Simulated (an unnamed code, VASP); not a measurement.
**TlCl in VASP and in the unnamed code**

The input INCAR:

```
PREC = Accurate ; ENCUT = 500
EDIFF = 1E-6 ; ISMEAR = 0
SIGMA = 0.01 ; LREAL = F
LASPH = T ; NELM = 200
ALGO = Normal ; ISIF = 2
LWAVE = F ; LCHARG = T
LNONCOLLINEAR = T ; MAGMOM = 0 0 0 0 0 0
LORBIT = 11 ; LSORBIT = T
GGA_COMPAT = F ; LORBMOM = T
LVHAR = T ; NBANDS = 32
```

KPOINTS

```
regular mesh
0
Gamma
  6 6 6
```

POSCAR

```
TlCl
1.0
    3.6938912584      0.0000000000      0.0000000000
    0.0000000000      3.6938912584      0.0000000000
    0.0000000000      0.0000000000      3.6938912584
Tl Cl
1 1
Direct
   -0.0027071723     -0.0027071723     -0.0027071723
    0.5000000000      0.5000000000      0.5000000000
```

Input for the unnamed code:

```yaml
crystal:
  lattice:
    - [3.6938912584, 0.0, 0.0]
    - [0.0, 3.6938912584, 0.0]
    - [0.0, 0.0, 3.6938912584]
  atoms:
    - { symbol: Tl, position: [-0.002707172275, -0.002707172275, -0.002707172275] }
    - { symbol: Cl, position: [0.5, 0.5, 0.5] }
kpoints:
  mp_grid: { grid: [6, 6, 6] }
scf:
  occupations: { method: fixed }
  convergence: { dr2_threshold: 1.0e-10 }
hamiltonian:
  xc: lda
  pseudopotentials: { kind: all_electron, lapw: { basis_error: 0.0005 } }
magnetization:
  noncollinear: true
  spin_orbit: true
output:
  forces: true
  stress: true
  eigenstates:
    kpoints:
      - [0.0, 0.0, 0.0]
      - [0.5, 0.5, 0.5]
      - [0.0, 0.0, 0.5]
      - [0.0, 0.5, 0.0]
      - [0.5, 0.0, 0.0]
      - [-0.5, -0.5, 0.0]
      - [-0.5, 0.0, -0.5]
      - [0.0, -0.5, -0.5]
  eigenvalues: true
```

Change from the starting cell: atom 1 moved by [-0.01, -0.01, -0.01] A.

Alike in both runs: task single point; functional LDA; k mesh 6 × 6 × 6; non-collinear spin, spin-orbit coupling.

|  | VASP | unnamed code |
| --- | --- | --- |
| version | VASP 6.6.1 | unnamed code |
| potentials or method | VASP PAW LDA potentials, release 64 (Tl_d, Cl), cutoff 500 eV | all-electron LAPW |
| occupations | gaussian, width 0.01 eV | fixed |

|  | VASP | unnamed code | unnamed code less VASP |
| --- | --- | --- | --- |
| pressure (GPa) | -0.2 | -0.2 | -0.07 |
| rms of the force components (eV/Å) | 0.004 | 0.003 | -0.0006 |

LDA's correlation is that of Perdew and Zunger in VASP and of Perdew and Wang (1992) in the unnamed code. Atom by atom the forces differ by 0.001 eV/Å (rms over components). The unnamed code ran all-electron here, and VASP with PAW potentials.

How long it took:

|  | VASP | unnamed code |
| --- | --- | --- |
| wall time | not given | 123 s |
| run on | 1 core | 1 thread |
| processor | AMD EPYC 9R45 (Zen 5) | Arm Neoverse V2 |
| launch command | `mpirun -np 1 vasp_ncl > vasp.out` | `dft run input.yaml --threads 1 --pin off --max-ram 3072MiB --backend cpu --events-out ev --progress --plain --runs-dir out` |

Each run was timed once on a shared host, so it is rough. A time includes anything else that the run computed. The unnamed code was a development build. These times show the scale of the cost.
